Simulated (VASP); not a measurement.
Crystal: Ni.

```xyz
1
Lattice="0.0000 1.6770 1.6770 1.6770 0.0000 1.6770 1.6770 1.6770 0.0000" Properties=species:S:1:pos:R:3 pbc="T T T"
Ni    0.0000    0.0000    0.0000
```

Base run:

```yaml
Program: VASP 6.6.1
Functional: LDA
Potentials_or_basis: VASP PAW LDA potentials, release 64 (Ni)
Cutoff: 520 eV
k_mesh: 24 × 24 × 24
Occupations: gaussian, width 0.15 eV
Spin: collinear spin, ferromagnetic start
Starting_moments: "[0.875] μB"
Fixed_moment: 0.875 μB
```

Its results: pressure 21.1 GPa; site moments Ni +0.86 μB.

Task: After a change of settings the same cell gave: pressure 19.5 GPa; site moments Ni +0.74 μB. Which change was it?
A. fixed moment from 0.875 μB to 1 μB; moments at the start from [0.88] to [1.0]
B. fixed moment from 0.875 μB to 0.75 μB; moments at the start from [0.88] to [0.75]
C. fixed moment from 0.875 μB to 0.25 μB; moments at the start from [0.88] to [0.25]

Result: B.

Caveats: the cell stands under pressure; the total moment is fixed, so each spin has its own Fermi level and the state may be an excited one.

Cost: 4 timed runs behind this (LDA single point) took 64 to 71 s of wall time each, on one MPI rank of Intel Xeon Platinum 8488C (Sapphire Rapids). Launch command: `mpirun -np 1 vasp_std > vasp.out`. The hosts were shared, so the times are rough.
